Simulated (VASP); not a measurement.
# BAs: single point with PBE

BAs:

```
B As
1.0
     0.00000    2.38051    2.38051
     2.38051    0.00000    2.38051
     2.38051    2.38051    0.00000
B As
1 1
Direct
  0.00000 0.00000 0.00000
  0.25000 0.25000 0.25000
```

| Item | Value |
| --- | --- |
| Program | VASP 6.6.1 |
| Task | single point |
| Functional | PBE |
| Potentials or basis | VASP PAW PBE potentials, release 64 (B, As) |
| Cutoff | 500 eV |
| k mesh | 8 × 8 × 8 |
| Occupations | gaussian, width 0.01 eV |
| Spin | no spin polarisation |
| Dipole correction | no |
| Further INCAR settings | ALGO = Normal; EDIFF = 1e-06; NBANDS = 11 |

```
Pressure               : 4.9 GPa
Band gap on the k mesh : 1.18 eV (least direct gap 3.29 eV)
```

Levels at points of the mesh, in eV from the valence-band top:
```csv
k point,band 1,band 2,band 3,band 4,band 5,band 6,band 7,band 8
"(0.00, 0.00, 0.00)",-15.49,0.00,0.00,0.00,3.29,3.29,3.29,4.82
"(0.50, 0.00, 0.00)",-12.59,-8.86,-1.84,-1.84,2.75,4.79,4.79,8.88
"(0.50, 0.50, 0.00)",-11.25,-8.59,-4.12,-4.12,1.41,1.43,11.46,11.46
```

It took 14 s on 1 thread of Intel(R) Xeon(R) Processor (Emerald Rapids), on a shared host, peak memory 0.16 GiB.

Caveat: the cell stands under pressure. A k mesh can miss the band edges.
